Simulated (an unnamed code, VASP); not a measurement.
Ti3W2: VASP beside the unnamed code

```xyz
5
Lattice="2.2726 1.3121 4.5639 -2.2726 1.3121 4.5639 0.0000 -2.6242 4.5639" Properties=species:S:1:pos:R:3 pbc="T T T"
Ti    0.0000    0.0000    8.2566
Ti    0.0000    0.0000    5.4350
Ti    0.0000    0.0000    0.0000
W     0.0000    0.0000    2.7145
W     0.0000    0.0000   10.9771
```

Alike in both runs: functional PBE; k mesh 12 × 12 × 12; occupations gaussian, width 0.1 eV; no spin polarisation.

The unnamed code relaxed the structure, and its values are those at the end. VASP's run is a single point on that final structure, the one shown.

|  | VASP | unnamed code |
| --- | --- | --- |
| version | VASP 6.6.1 | unnamed code |
| potentials or method | VASP PAW PBE potentials, release 64 (Ti_sv, W_sv) | scalar-relativistic, plane waves, PAW |
| plane-wave cutoff (eV) | 520 | 420 |
| valence electrons in the cell | 64 | 64 |

```tsv
	VASP	unnamed code	unnamed code less VASP
gap on the k mesh at the Fermi level (eV)	none	none	-
pressure (GPa)	0.0	0.0	+0.04
rms of the force components (eV/Å)	0.006	0.002	-0.0033
```

A gap of «none» marks a metal or a gap that the smearing closes. The functional is the same, so the differences come from potentials, cutoffs and numerics.

Neither program's run includes spin-orbit coupling.

Time and hardware:

|  | VASP | unnamed code |
| --- | --- | --- |
| wall time | not given | 150 s |
| run on | 1 core | 1 thread |
| processor | Intel Xeon Platinum 8488C (Sapphire Rapids) | Arm Neoverse V2 |
| launch command | `mpirun -np 1 vasp_std > vasp.out` | `dft run input.yaml --threads 1 --pin off --max-ram 2560MiB --backend cpu --events-out ev --progress --plain --runs-dir out` |

Each run was timed once on a host shared with other jobs, which can slow it. The unnamed code's time covers its whole relaxation, of 5 steps. The unnamed code was a development build.
